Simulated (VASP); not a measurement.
Here is a VASP 6.6.1 calculation.

Contents of INCAR:

```
SYSTEM = Pt
PREC = Accurate ; ENCUT = 520
EDIFF = 1E-7 ; ISMEAR = -1
SIGMA = 0.08 ; LREAL = .False.
LASPH = .True. ; NELM = 60
ALGO = Normal ; ISIF = 2
LWAVE = .False. ; LCHARG = .True.
GGA = PE ; LELF = .True.
LVHAR = .True. ; NBANDS = 17
```

File KPOINTS:

```
regular mesh
0
Gamma
  12 12 8
  0 0 0
```

File POSCAR:

```
Pt
1.0
    1.9855579641      1.9855579641      0.0000000000
   -1.9855579641      1.9855579641      0.0000000000
    0.0000000000      0.0000000000      3.9711159282
Pt
2
Direct
    0.0000000000      0.0000000000      0.0000000000
    0.5000000000      0.5000000000      0.5000000000
```

Potentials or basis: VASP PAW PBE potentials, release 64 (Pt).

Run with:

```sh
$ cat potpaw_PBE.64/Pt/POTCAR > POTCAR
$ mpirun -np 1 vasp_std > vasp.out
```

Question: Predict the band gap on the k mesh.

Answer: Zero (bands 10 and 11 overlap by 1.56 eV).

Question: Predict the pressure.

Answer: -0.4 GPa.

Caveat: spin-orbit coupling is left out, which moves the levels of the heavy elements.

Time and hardware: the PBE single point behind this (2 atoms in its input) took 19 s (wall time) on one MPI rank of Intel Xeon 6975P-C (Granite Rapids). The host was shared with other jobs.
